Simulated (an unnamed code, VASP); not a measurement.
# BN: VASP beside the unnamed code

The input POSCAR:

```
BN
1.0
    2.5439500113      0.0000000000      0.0000000000
   -1.2719750056      2.2031253357      0.0000000000
    0.0000000000      0.0000000000      4.2078152881
B N
2 2
Direct
    0.3333333333      0.6666666667      0.0002034636
    0.6666666667      0.3333333333      0.5002034636
    0.3333333333      0.6666666667      0.3747965364
    0.6666666667      0.3333333333      0.8747965364
```

The input INCAR.step1:

```
SYSTEM = BN
ALGO     = Normal         ! electronic algorithm
EDIFF    = 1E-5           ! SCF threshold, eV
ENCUT    = 520            ! plane-wave cutoff, eV
GGA      = PE             ! functional
GGA_COMPAT= .False.      
ISIF     = 2              ! what is computed and relaxed
ISMEAR   = 0              ! smearing method
LASPH    = .True.         ! aspherical terms in the spheres
LCHARG   = .False.        ! write CHGCAR
LREAL    = .False.        ! projectors in reciprocal space
LWAVE    = .True.         ! write WAVECAR
NBANDS   = 16             ! bands
NELM     = 120            ! most SCF steps
PREC     = Accurate       ! precision mode
SIGMA    = 0.01           ! smearing width, eV
```

INCAR.step2

```
SYSTEM = BN
ALGO     = Normal         ! electronic algorithm
EDIFF    = 1E-6           ! SCF threshold, eV
ENCUT    = 520            ! plane-wave cutoff, eV
GGA      = PE             ! functional
GGA_COMPAT= .False.      
HFSCREEN = 0.2079         ! screening, 1/A
ISIF     = 2              ! what is computed and relaxed
ISMEAR   = 0              ! smearing method
ISTART   = 1            
LASPH    = .True.         ! aspherical terms in the spheres
LCHARG   = .False.        ! write CHGCAR
LHFCALC  = .True.         ! exact exchange
LREAL    = .False.        ! projectors in reciprocal space
LWAVE    = .False.        ! write WAVECAR
NBANDS   = 16             ! bands
NELM     = 120            ! most SCF steps
PREC     = Accurate       ! precision mode
PRECFOCK = Normal       
SIGMA    = 0.01           ! smearing width, eV
```

KPOINTS

```
k-points
0
Gamma
  9 9 4
  0 0 0
```

Input for the unnamed code:

```yaml
crystal:
  lattice:
    - [2.5439500113, 0.0, 0.0]
    - [-1.2719750056, 2.2031253357, 0.0]
    - [0.0, 0.0, 4.2078152881]
  atoms:
    - { symbol: B, position: [0.3333333333, 0.6666666667, 0.0002034636] }
    - { symbol: B, position: [0.6666666667, 0.3333333333, 0.5002034636] }
    - { symbol: "N", position: [0.3333333333, 0.6666666667, 0.3747965364] }
    - { symbol: "N", position: [0.6666666667, 0.3333333333, 0.8747965364] }
kpoints:
  mp_grid: { grid: [9, 9, 4] }
  band_path:
    path:
      - [0.0, 0.0, 0.0]
      - [0.5, 0.0, 0.0]
      - [0.3333333333, 0.3333333333, 0.0]
      - [0.0, 0.0, 0.5]
      - [0.5, 0.0, 0.5]
      - [0.3333333333, 0.3333333333, 0.5]
      - [0.1, 0.0, 0.0]
    npoints: 1
hamiltonian:
  xc: hse06
scf:
  occupations: { method: fixed }
  n_extra_bands: 5
output:
  forces: true
  stress: true
  eigenvalues: true
```

Alike in both runs: task single point; functional HSE06; k mesh 9 × 9 × 4; no spin polarisation.

```csv
,VASP,unnamed code
version,VASP 6.6.1,unnamed code
potentials or method,"VASP PAW PBE potentials, release 64 (B, N)","plane waves, PAW"
plane-wave cutoff (eV),520,420
occupations,"gaussian, width 0.01 eV",fixed
valence electrons in the cell,16,16
```

The unnamed code gave:

- gap on the k mesh at the Fermi level (eV): 6.53
- pressure (GPa): -4.5
- traceless stress, the component that is largest in VASP (GPa): -0.36
- rms of the force components (eV/Å): 0.007

Problem. Estimate VASP's values.

Solution. gap on the k mesh at the Fermi level (eV): 6.51; pressure (GPa): -4.0; traceless stress, the component that is largest in VASP (GPa): -0.40; rms of the force components (eV/Å): 0.005.

Atom by atom the forces differ by 0.002 eV/Å (rms over components). The unnamed code's warnings: stress exchange threshold loose, stress scf threshold loose.

How long it took:

- unnamed code: 27 s of wall time on 4 threads of an AMD EPYC 7R43 (Zen 3), started by `dft run input.yaml --threads 4 --pin off --max-ram 7372MiB --backend cpu --events-out ev --progress --plain --runs-dir out`.

Each run was timed once on a host shared with other jobs, which can slow it. A run may also have computed things that aren't shown. The unnamed code was a development build.
